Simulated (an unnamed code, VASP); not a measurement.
**TlZnCl3 in VASP and in the unnamed code**

File INCAR:

```
PREC = Accurate ; ENCUT = 520
EDIFF = 1E-6 ; ISMEAR = 0
SIGMA = 0.01 ; LREAL = F
LASPH = T ; NELM = 60
ALGO = Normal ; ISIF = 2
LWAVE = F ; LCHARG = F
GGA = PE ; NBANDS = 31
```

File KPOINTS:

```
regular mesh
0
Gamma
  4 4 4
```

POSCAR

```
TlZnCl3
1.0
    5.0734931816      0.0000000000      0.0000000000
    0.0000000000      5.0734931816      0.0000000000
    0.0000000000      0.0000000000      5.0734931816
Tl Zn Cl
1 1 3
Direct
    0.0000000000      0.0000000000      0.0000000000
    0.5000000000      0.5000000000      0.5000000000
    0.5000000000      0.5000000000      0.0000000000
    0.5000000000      0.0000000000      0.5000000000
    0.0000000000      0.5000000000      0.5000000000
```

Input for the unnamed code:

```yaml
crystal:
  lattice:
    - [5.0734931816, 0.0, 0.0]
    - [0.0, 5.0734931816, 0.0]
    - [0.0, 0.0, 5.0734931816]
  atoms:
    - { symbol: Tl, position: [0.0, 0.0, 0.0] }
    - { symbol: Zn, position: [0.5, 0.5, 0.5] }
    - { symbol: Cl, position: [0.5, 0.5, 0.0] }
    - { symbol: Cl, position: [0.5, 0.0, 0.5] }
    - { symbol: Cl, position: [0.0, 0.5, 0.5] }
kpoints:
  mp_grid: { grid: [4, 4, 4] }
hamiltonian:
  xc: pbe
scf:
  occupations: { method: fixed }
  n_extra_bands: 5
output:
  forces: true
  stress: true
  eigenvalues: true
```

Alike in both runs: task single point; functional PBE; k mesh 4 × 4 × 4; no spin polarisation.

|  | VASP | unnamed code |
| --- | --- | --- |
| version | VASP 6.6.1 | unnamed code |
| potentials or method | VASP PAW PBE potentials, release 64 (Tl_d, Zn, Cl) | plane waves, PAW |
| plane-wave cutoff (eV) | 520 | 420 |
| occupations | gaussian, width 0.01 eV | fixed |
| valence electrons in the cell | 46 | 46 |

|  | VASP | unnamed code | unnamed code less VASP |
| --- | --- | --- | --- |
| gap on the k mesh at the Fermi level (eV) | 1.28 | 1.28 | -0.003 |
| pressure (GPa) | -1.9 | -1.9 | +0.02 |

Spin-orbit coupling is off throughout.

Time and hardware:

|  | VASP | unnamed code |
| --- | --- | --- |
| wall time | not given | 1.3 s |
| run on | 1 core | 2 threads |
| processor | Intel Xeon 6975P-C (Granite Rapids) | Arm Neoverse V2 |
| launch command | `mpirun -np 1 vasp_std > vasp.out` | `dft run input.yaml --threads 2 --pin off --max-ram 3686MiB --backend cpu --events-out ev --progress --plain --runs-dir out` |

Each time is that of a single run on a host shared with other jobs, which can slow it. A time includes anything else that the run computed. The unnamed code was a development build. These times show the scale of the cost.
